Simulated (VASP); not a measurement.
Crystal: KScS2.

```xyz
8
Lattice="3.9076 0.0007 -0.0056 0.0007 3.9625 -0.0167 -0.0166 -0.0495 11.6967" Properties=species:S:1:pos:R:3 pbc="T T T"
K     1.8021   -0.1971   10.4471
K     0.1226    2.0168    1.4251
S     1.9269   -0.0293    2.1492
S     0.1207    2.0114    4.6905
S     1.7144    0.1162    6.8968
S     0.1449    1.9596    9.6114
Sc    2.0519    0.1176    4.2131
Sc   -0.0456    1.9921    7.3038
```

```yaml
Program: VASP 6.6.1
Task: relaxation of cell and atoms
Functional: PBEsol
Potentials_or_basis: VASP PAW PBE potentials, release 64 (K_sv, S, Sc_sv)
Cutoff: 600 eV
k_mesh: 4 × 4 × 2
Occupations: fermi-dirac, width 0.05 eV
Spin: no spin polarisation
```

At the start: pressure 3.9 GPa; volume 22.64 Å³/atom.

**Question.** Where does the relaxation end?

**Answer.** Over 47 steps the energy falls by 127.5 meV/atom and the volume is 22.76 Å³/atom (+0.5 %); space group P1 (No. 1, to 0.1 Å) before, P2_1 (No. 4, to 0.1 Å).

Step by step:
| step | energy change (eV) | largest force (eV/Å) | pressure (GPa) | volume (Å³) |
| --- | --- | --- | --- | --- |
| 1 | 0.0000 | 5.2641 | 3.94 | 181.11 |
| 3 | -0.6374 | 1.4834 | -1.01 | 187.56 |
| 5 | -0.8439 | 0.6068 | -0.36 | 185.87 |
| 7 | -0.9394 | 0.3960 | -0.39 | 184.64 |
| 9 | -0.9658 | 0.2849 | 0.29 | 182.35 |
| 11 | -0.9849 | 0.2008 | 0.33 | 181.80 |
| 13 | -0.9958 | 0.1462 | 0.12 | 181.69 |
| 15 | -1.0055 | 0.2143 | 0.01 | 182.59 |
| 17 | -1.0102 | 0.1006 | -0.28 | 183.07 |
| 19 | -1.0142 | 0.0647 | 0.20 | 181.77 |
| 21 | -1.0160 | 0.0764 | -0.01 | 182.31 |
| 23 | -1.0167 | 0.0487 | 0.02 | 182.45 |
| 25 | -1.0174 | 0.0430 | -0.16 | 182.83 |
| 27 | -1.0179 | 0.0386 | -0.03 | 182.46 |
| 29 | -1.0183 | 0.0343 | 0.03 | 182.14 |
| 31 | -1.0187 | 0.0234 | 0.02 | 182.17 |
| 33 | -1.0189 | 0.0265 | -0.04 | 182.34 |
| 35 | -1.0191 | 0.0159 | -0.02 | 182.27 |
| 37 | -1.0192 | 0.0143 | 0.00 | 182.13 |
| 39 | -1.0193 | 0.0145 | 0.02 | 182.06 |
| 41 | -1.0195 | 0.0190 | 0.02 | 182.12 |
| 43 | -1.0196 | 0.0156 | -0.02 | 182.26 |
| 45 | -1.0197 | 0.0131 | -0.02 | 182.20 |
| 47 | -1.0197 | 0.0082 | 0.01 | 182.04 |

Final structure:
```
K S Sc
1.0
     3.94443   -0.00049   -0.00172
    -0.00041    3.94523   -0.00062
     0.00197   -0.00275   11.69818
K S Sc
2 4 2
Direct
  0.50137 0.00546 0.88874
  0.00349 0.50651 0.11174
  0.50391 0.00635 0.17927
  0.00317 0.50360 0.39802
  0.50414 0.00396 0.60161
  0.00142 0.50491 0.82050
  0.50968 0.02027 0.37637
  0.99526 0.51419 0.62338
```

Caveat: the PAW data sets were made with another functional, which shifts forces and pressure a little.

Time and hardware: the PBEsol cell relaxation behind this (8 atoms in its input) took 64 min on one MPI rank of Intel Xeon Platinum 8488C (Sapphire Rapids). Launch command: `mpirun -np 1 vasp_std > vasp.out`. The host was shared with other jobs.
